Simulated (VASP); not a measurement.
Write the native input for VASP 6.6.1 that does the following.

| Quantity | Value |
| --- | --- |
| Task | single point |
| Functional | LDA |
| Potentials or basis | VASP PAW LDA potentials, release 64 (Li_sv, Nb_sv, O_h) |
| Cutoff | 910 eV |
| k mesh | 6 × 6 × 6 |
| Occupations | gaussian, width 0.02 eV |
| Spin | no spin polarisation |
| Dipole correction | no |
| Further INCAR settings | ALGO = Normal; EDIFF = 1e-06; NBANDS = 45 |

The structure of LiNbO3 lies in POSCAR:

```
LiNbO3
1.0
    2.5728411689      1.4854305414      4.6197937252
   -2.5728411689      1.4854305414      4.6197937252
    0.0000000000     -2.9708610829      4.6197937252
Li Nb O
2 2 6
Direct
    0.3567148015      0.3567148015      0.3567148015
    0.6432851985      0.6432851985      0.6432851985
    0.1441166009      0.1441166009      0.1441166009
    0.8558833991      0.8558833991      0.8558833991
    0.5602157306      0.9564037440      0.2200140673
    0.2200140673      0.5602157306      0.9564037440
    0.9564037440      0.2200140673      0.5602157306
    0.4397842694      0.0435962560      0.7799859327
    0.7799859327      0.4397842694      0.0435962560
    0.0435962560      0.7799859327      0.4397842694
```

These files were run (other wordings do the same):

INCAR

```
SYSTEM = LiNbO3
PREC     = Accurate       ! precision mode
ENCUT    = 910            ! plane-wave cutoff, eV
EDIFF    = 1E-6           ! SCF threshold, eV
ISMEAR   = 0              ! smearing method
SIGMA    = 0.02           ! smearing width, eV
LREAL    = .False.        ! projectors in reciprocal space
LASPH    = .True.         ! aspherical terms in the spheres
NELM     = 120            ! most SCF steps
ALGO     = Normal         ! electronic algorithm
ISIF     = 2              ! what is computed and relaxed
LWAVE    = .False.        ! write WAVECAR
LCHARG   = .True.         ! write CHGCAR
GGA      = CA             ! functional
LELF     = .True.         ! ELF
LVHAR    = .True.       
NBANDS   = 45             ! bands
GGA_COMPAT= .False.
```

KPOINTS

```
regular mesh
0
Gamma
  6 6 6
  0 0 0
```

Potentials or basis: VASP PAW LDA potentials, release 64 (Li_sv, Nb_sv, O_h).

Launch:

```sh
$ cat potpaw_LDA.64/Li_sv/POTCAR potpaw_LDA.64/Nb_sv/POTCAR potpaw_LDA.64/O_h/POTCAR > POTCAR
$ mpirun -np 1 vasp_std > vasp.out
```

Results of the run:

```json
{"Pressure": "-0.3 GPa", "Largest force": "0.023 eV/Å", "Band gap on the k mesh": "3.95 eV (least direct gap 3.96 eV)"}
```

Caveat: the cutoff is under 1.25 times the usual one of these potentials, so pressure, stress and relaxed cells hold a basis-set (Pulay) error.

Wall time 20 min on 1 thread of Intel(R) Xeon(R) Platinum 8375C CPU @ 2.90GHz (Ice Lake), on a shared host, peak memory 0.53 GiB.
